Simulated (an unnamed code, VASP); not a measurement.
CaSe: VASP beside the unnamed code

POSCAR

```
CaSe
1.0
    0.0000000000      2.9160491567      2.9160491567
    2.9160491567      0.0000000000      2.9160491567
    2.9160491567      2.9160491567      0.0000000000
Se Ca
1 1
Direct
    0.5000000000      0.5000000000      0.5000000000
    0.0000000000      0.0000000000      0.0000000000
```

Contents of INCAR.step1:

```
PREC     = Accurate       # precision mode
ENCUT    = 550            # plane-wave cutoff, eV
ISMEAR   = -1             # smearing method
SIGMA    = 0.05           # smearing width, eV
LREAL    = F              # projectors in reciprocal space
LASPH    = T              # aspherical terms in the spheres
NELM     = 120            # most SCF steps
NBANDS   = 15             # bands
GGA      = PE             # functional
ALGO     = Normal         # electronic algorithm
EDIFF    = 1E-5           # SCF threshold, eV
LWAVE    = T              # write WAVECAR
LCHARG   = F              # write CHGCAR
GGA_COMPAT= F
```

File INCAR.step2:

```
PREC     = Accurate       # precision mode
ENCUT    = 550            # plane-wave cutoff, eV
EDIFF    = 1E-6           # SCF threshold, eV
ISMEAR   = -1             # smearing method
SIGMA    = 0.05           # smearing width, eV
LREAL    = F              # projectors in reciprocal space
LASPH    = T              # aspherical terms in the spheres
NELM     = 120            # most SCF steps
ALGO     = Normal         # electronic algorithm
ISIF     = 2              # what is computed and relaxed
LWAVE    = F              # write WAVECAR
LCHARG   = T              # write CHGCAR
METAGGA  = R2SCAN         # meta-GGA
LMIXTAU  = T            
LELF     = T              # ELF
LVHAR    = T            
NBANDS   = 15             # bands
ISTART   = 1            
GGA_COMPAT= F
```

Contents of KPOINTS:

```
regular mesh
0
Gamma
  8 8 8
```

The input input.yaml:

```yaml
crystal:
  lattice:
    - [0.0, 2.9160491567, 2.9160491567]
    - [2.9160491567, 0.0, 2.9160491567]
    - [2.9160491567, 2.9160491567, 0.0]
  atoms:
    - { symbol: Se, position: [0.5, 0.5, 0.5] }
    - { symbol: Ca, position: [0.0, 0.0, 0.0] }
hamiltonian:
  xc: r2scan
  pseudopotentials: { kind: paw }
kpoints:
  mp_grid: { grid: [8, 8, 8] }
scf:
  occupations: { method: fermi_dirac, width: 0.05 }
output:
  forces: true
  stress: true
  eigenvalues: true
```

Alike in both runs: task single point; functional r2SCAN; k mesh 8 × 8 × 8; occupations fermi-dirac, width 0.05 eV; no spin polarisation.

|  | VASP | unnamed code |
| --- | --- | --- |
| version | VASP 6.6.1 | unnamed code |
| potentials or method | VASP PAW PBE potentials, release 64 (Se, Ca_sv) | unnamed-code PAW |
| plane-wave cutoff (eV) | 550 | 500 |
| valence electrons in the cell | 16 | 26 |

The unnamed code gave:

| Quantity | Value |
| --- | --- |
| gap on the k mesh at the Fermi level (eV) | 2.39 |
| least direct gap on the mesh (eV) | 3.38 |
| pressure (GPa) | 3.0 |

**Question.** Which values does VASP return?

**Answer.** gap on the k mesh at the Fermi level (eV): 2.38; least direct gap on the mesh (eV): 3.37; pressure (GPa): 3.3.

VASP's potentials were made for PBE, not for r2SCAN. VASP's potentials hold 16 valence electrons a cell and the unnamed code's 26, so a difference there can come from the potentials and not from the codes.

How long it took:

- unnamed code: 3.9 s of wall time on 1 thread of an Intel Xeon at 2.3 GHz, started by `dft run input.yaml --threads 1 --pin off --max-ram 3584MiB --backend cpu --events-out ev --progress --plain --runs-dir out`.

Each time is that of a single run on a host shared with other jobs, which can slow it. A run may also have computed things that aren't shown. The unnamed code was a development build. These times show the scale of the cost.
